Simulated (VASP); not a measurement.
# BaTe (Fm-3m) in VASP: a series of runs, part 2 of 2

VASP 6.6.1. Earlier steps stand in the parts before.

### 4 Single point, PBEsol

This run uses another cell than the first one, of 41.80 Å³/atom.

INCAR reads:

```
SYSTEM = BaTe
PREC     = Accurate       ! precision mode
ENCUT    = 520            ! plane-wave cutoff, eV
EDIFF    = 1E-6           ! SCF threshold, eV
ISMEAR   = -1             ! smearing method
SIGMA    = 0.02           ! smearing width, eV
LREAL    = .False.        ! projectors in reciprocal space
LASPH    = .True.         ! aspherical terms in the spheres
NELM     = 80             ! most SCF steps
ALGO     = Normal         ! electronic algorithm
ISIF     = 2              ! what is computed and relaxed
LWAVE    = .False.        ! write WAVECAR
LCHARG   = .False.        ! write CHGCAR
GGA      = PS             ! functional
NBANDS   = 15             ! bands
```

KPOINTS reads:

```
Automatic mesh
0
Gamma
  6 6 6
  0 0 0
```

POSCAR reads:

```
BaTe
1.0
    0.0000000000      3.4705745778      3.4705745778
    3.4705745778      0.0000000000      3.4705745778
    3.4705745778      3.4705745778      0.0000000000
Ba Te
1 1
Direct
    0.0000000000      0.0000000000      0.0000000000
    0.5000000000      0.5000000000      0.5000000000
```

Potentials or basis: VASP PAW PBE potentials, release 64 (Ba_sv, Te).

On the command line:

```bash
$ cat potpaw_PBE.64/Ba_sv/POTCAR potpaw_PBE.64/Te/POTCAR > POTCAR
$ mpirun -np 1 vasp_std > vasp.out
```

OUTCAR:

```text
SYSTEM = BaTe
   PREC = Accurate
   ENCUT = 520
   EDIFF = 1E-6
   ISMEAR = -1
   LREAL = .False.
   LASPH = .True.
   NELM = 80
   ISIF = 2
   GGA = PS

 ion  position               nearest neighbor table
   1  0.000  0.000  0.000-   2 3.47   2 3.47   2 3.47   2 3.47   2 3.47   2 3.47
   2  0.500  0.500  0.500-   1 3.47   1 3.47   1 3.47   1 3.47   1 3.47   1 3.47

  LATTYP: Found a face centered cubic cell.
 ALAT       =     6.9411491556

  Lattice vectors:

 A1 = (   0.0000000000,   3.4705745778,   3.4705745778)
 A2 = (   3.4705745778,   0.0000000000,   3.4705745778)
 A3 = (   3.4705745778,   3.4705745778,   0.0000000000)

Analysis of symmetry for initial positions (statically):
=====================================================================
 Subroutine PRICEL returns:
 Original cell was already a primitive cell.

 Routine SETGRP: Setting up the symmetry group for a
 face centered cubic supercell.

 Subroutine GETGRP returns: Found 48 space group operations
 (whereof 48 operations were pure point group operations)
 out of a pool of 48 trial point group operations.

The static configuration has the point symmetry O_h .

Analysis of symmetry for dynamics (positions and initial velocities):
=====================================================================
 Subroutine PRICEL returns:
 Original cell was already a primitive cell.

 Routine SETGRP: Setting up the symmetry group for a
 face centered cubic supercell.

 Subroutine GETGRP returns: Found 48 space group operations
 (whereof 48 operations were pure point group operations)
 out of a pool of 48 trial point group operations.

The dynamic configuration has the point symmetry O_h .

 Subroutine INISYM returns: Found 48 space group operations
 (whereof 48 operations are pure point group operations),
 and found     1 'primitive' translations

----------------------------------------------------------------------------------------

                                     Primitive cell
[... 111 lines left out ...]
   LEPSILON=     F    determine dielectric tensor
   LRPA    =     F    only Hartree local field effects (RPA)
 non-spin polarized calculation
  energy-cutoff  :      520.00
  volume of cell :       83.61
 maximum number of plane-waves:      2285
 NGX is ok and might be reduce to    40

 number of electron      16.0000000 magnetization

 Free energy of the ion-electron system (eV)
  ---------------------------------------------------
  ext. energy  EPLUGINS =         0.00000000
  ---------------------------------------------------
  free energy    TOTEN  =        -9.19009170 eV

  energy without entropy =       -9.19009170  energy(sigma->0) =       -9.19009170

 E-fermi :   2.7632     XC(G=0):  -8.5124

 val. band max:        2.3159654875   @ k =   0.0000   0.0000   0.0000
 cond. band min:       3.6873705325   @ k =   0.5000   0.5000   0.0000
 fundamental gap:      1.3714050449
 Fermi energy:         2.7631781732

 k-point     1 :       0.0000    0.0000    0.0000
  band No.  band energies     occupation
      1     -24.6023      2.00000
      2      -9.7471      2.00000
      3      -9.7471      2.00000
      4      -9.7471      2.00000
      5      -7.3209      2.00000
      6       2.3160      2.00000
      7       2.3160      2.00000
      8       2.3160      2.00000
      9       5.1625      0.00000
     10       5.1625      0.00000
     11       5.1625      0.00000
     12       5.1674      0.00000
     13       5.8355      0.00000
     14       5.8355      0.00000
[... 257 lines left out ...]
      2      -9.9507      2.00000
      3      -9.9063      2.00000
      4      -9.8788      2.00000
      5      -6.9260      2.00000
      6       1.1739      2.00000
      7       1.2184      2.00000
      8       1.5292      2.00000
      9       4.7773      0.00000
     10       6.8400      0.00000
     11       7.0364      0.00000
     12       7.6729      0.00000
     13       8.1314      0.00000
     14       8.8903      0.00000
     15      10.4484      0.00000

------------------------ aborting loop because EDIFF is reached ----------------------------------------

  FORCE on cell =-STRESS in cart. coord.  units (eV):
  Direction    XX          YY          ZZ          XY          YZ          ZX
  --------------------------------------------------------------------------------------
  -------------------------------------------------------------------------------------
  Total        0.2066697      0.2066697      0.2066697     -0.0000000      0.0000000     -0.0000000
  in kB        3.9605301      3.9605301      3.9605301     -0.0000000      0.0000000     -0.0000000
  external PRESSURE =       3.9605301 kB  Pullay stress =       0.0000000 kB

 VOLUME and BASIS-vectors are now :
 -----------------------------------------------------------------------------
  energy-cutoff  :      520.00
  volume of cell :       83.61
      direct lattice vectors                 reciprocal lattice vectors
     0.000000000  3.470574578  3.470574578    -0.144068364  0.144068364  0.144068364
     3.470574578  0.000000000  3.470574578     0.144068364 -0.144068364  0.144068364
     3.470574578  3.470574578  0.000000000     0.144068364  0.144068364 -0.144068364

 POSITION                                       TOTAL-FORCE (eV/Angst)
 -----------------------------------------------------------------------------------
      0.00000      0.00000      0.00000         0.000000     -0.000000      0.000000
      3.47057      3.47057      3.47057        -0.000000      0.000000     -0.000000
 -----------------------------------------------------------------------------------
    total drift:                                0.000000     -0.000000     -0.000000

  FREE ENERGIE OF THE ION-ELECTRON SYSTEM (eV)
  ---------------------------------------------------
  free  energy   TOTEN  =        -9.1900917041 eV

  energy  without entropy=       -9.1900917041  energy(sigma->0) =       -9.19009170
```

OSZICAR:

```text
N       E                     dE             d eps       ncg     rms          rms(c)
DAV:   1     0.807285909100E+02    0.80729E+02   -0.61781E+03   480   0.884E+02
DAV:   2    -0.427681316065E+01   -0.85005E+02   -0.77506E+02   663   0.155E+02
DAV:   3    -0.918929484860E+01   -0.49125E+01   -0.48725E+01   630   0.388E+01
DAV:   4    -0.930326960631E+01   -0.11397E+00   -0.11394E+00   640   0.628E+00
DAV:   5    -0.930677779328E+01   -0.35082E-02   -0.35081E-02   649   0.818E-01    0.375E+00
DAV:   6    -0.919657980951E+01    0.11020E+00   -0.11001E-01   592   0.169E+00    0.244E+00
DAV:   7    -0.918780674977E+01    0.87731E-02   -0.85694E-02   599   0.157E+00    0.754E-01
DAV:   8    -0.918983635439E+01   -0.20296E-02   -0.10727E-02   515   0.599E-01    0.183E-01
DAV:   9    -0.919005584722E+01   -0.21949E-03   -0.65937E-04   599   0.163E-01    0.523E-02
DAV:  10    -0.919008481674E+01   -0.28970E-04   -0.14995E-04   585   0.779E-02    0.168E-02
DAV:  11    -0.919009446659E+01   -0.96498E-05   -0.30725E-05   579   0.304E-02    0.175E-02
DAV:  12    -0.919009132898E+01    0.31376E-05   -0.10090E-05   578   0.160E-02    0.982E-03
DAV:  13    -0.919009170414E+01   -0.37516E-06   -0.56697E-07   345   0.492E-03
   1 F= -.91900917E+01 E0= -.91900917E+01  d E =-.252451E-11
```

stdout:

```text
POSCAR found type information on POSCAR BaTe
 POSCAR found :  2 types and       2 ions
 scaLAPACK will be used
 -----------------------------------------------------------------------------
|                                                                             |
|                                                                             |
|     You enforced a specific xc type in the INCAR file but a different       |
|     I HOPE YOU KNOW WHAT YOU ARE DOING!                                     |
|                                                                             |
 -----------------------------------------------------------------------------

 LDA part: xc-table for (Slater+PW92), standard interpolation
 POSCAR, INCAR and KPOINTS ok, starting setup
 FFT: planning ... GRIDC
 FFT: planning ... GRID_SOFT
 FFT: planning ... GRID
 WAVECAR not read
 entering main loop
```

Run time: 32 s. Hardware: 1 thread of AMD EPYC 7R13 (Zen 3), shared host; peak memory 0.2 GiB.

Results:

- Free energy: -9.1901 eV
- Pressure: 0.4 GPa
- Band gap on the k mesh: 1.37 eV (least direct gap 1.76 eV)

Levels at points of the mesh, in eV from the valence-band top:
| k point | band 5 | band 6 | band 7 | band 8 | band 9 | band 10 | band 11 | band 12 |
| --- | --- | --- | --- | --- | --- | --- | --- | --- |
| (0.00, 0.00, 0.00) | -9.64 | 0.00 | 0.00 | 0.00 | 2.85 | 2.85 | 2.85 | 2.85 |
| (0.50, 0.00, 0.00) | -8.81 | -2.36 | -1.20 | -1.20 | 4.11 | 4.76 | 4.90 | 4.90 |
| (0.50, 0.50, 0.00) | -9.42 | -1.16 | -0.39 | -0.39 | 1.37 | 4.45 | 4.64 | 5.68 |

Caveat: the PAW data sets were made with another functional, which shifts forces and pressure a little; spin-orbit coupling is left out, which moves the levels of the heavy elements. A k mesh can miss the band edges.

### 5 Summary

```csv
level,potentials or basis,cell,k mesh,smearing,gap on the mesh (eV),pressure (GPa)
PBE,"VASP PAW PBE potentials, release 64 (Ba_sv, Te)","a = 4.997 Å, angles 60.0°, 2 atoms",4 × 4 × 4,gaussian 0.01 eV,1.57,0.3
LDA,"VASP PAW LDA potentials, release 64 (Ba_sv, Te)","a = 4.855 Å, angles 60.0°, 2 atoms",6 × 6 × 6,fermi-dirac 0.02 eV,1.26,0.5
PBEsol,"VASP PAW PBE potentials, release 64 (Ba_sv, Te)","a = 4.908 Å, angles 60.0°, 2 atoms",6 × 6 × 6,fermi-dirac 0.02 eV,1.37,0.4
```

Alike in all rows: task single point; no spin polarisation; cutoff (eV) 520.

Caveats: spin-orbit coupling is left out, which moves the levels of the heavy elements; the PAW data sets were made with another functional, which shifts forces and pressure a little (at least some runs).

Absolute energies hang on the potentials; compare differences alone.
